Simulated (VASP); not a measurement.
Runs of VASP 6.6.1 on Fe. The structure is that of space group P6_3/mmc (No. 194), or close to it. The cells are those of the table. This isn't the form of Fe at room conditions, which is bcc.

```csv
cell,k mesh,gap on the mesh (eV),pressure (GPa)
"a = 2.561, b = 2.561, c = 4.039 Å, angles 90.0, 90.0, 120.0°, 2 atoms",16 × 16 × 9,none,-16.2
"a = 2.463, b = 2.463, c = 3.884 Å, angles 90.0, 90.0, 120.0°, 2 atoms",16 × 16 × 9,none,11.5
"a = 2.593, b = 2.593, c = 4.089 Å, angles 90.0, 90.0, 120.0°, 2 atoms",16 × 16 × 9,none,(b)
"a = 2.392, b = 2.392, c = 3.773 Å, angles 90.0, 90.0, 120.0°, 2 atoms",16 × 16 × 9,none,43.9
"a = 2.497, b = 2.497, c = 3.937 Å, angles 90.0, 90.0, 120.0°, 2 atoms",16 × 16 × 9,none,0.1
"a = 2.428, b = 2.428, c = 3.829 Å, angles 90.0, 90.0, 120.0°, 2 atoms",16 × 16 × 9,none,25.9
"a = 2.497, b = 2.497, c = 3.937 Å, angles 90.0, 90.0, 120.0°, 2 atoms",24 × 24 × 13,none,0.1
"a = 2.529, b = 2.529, c = 3.989 Å, angles 90.0, 90.0, 120.0°, 2 atoms",16 × 16 × 9,none,(a)
```

Alike in all rows: task single point; level BLYP; potentials or basis VASP PAW PBE potentials, release 64 (Fe); no spin polarisation; cutoff (eV) 520; smearing fermi-dirac 0.1 eV.

Fill in the values left out.

(a) -9.0; (b) -21.9.

Caveats: the PAW data sets were made with another functional, which shifts forces and pressure a little; the run has no spin polarisation; the cell stands under tension (at least some runs); the cell stands under pressure (at least some runs).

A gap of «none» marks levels without a gap at the run's occupations.

Time and hardware: 8 timed runs behind this (BLYP single point; inputs of 2 atoms) took 26 to 72 s of wall time each (median 30 s), on one MPI rank of Intel Xeon 6975P-C (Granite Rapids). Launch command: `mpirun -np 1 vasp_std > vasp.out`. The hosts were shared with other jobs.
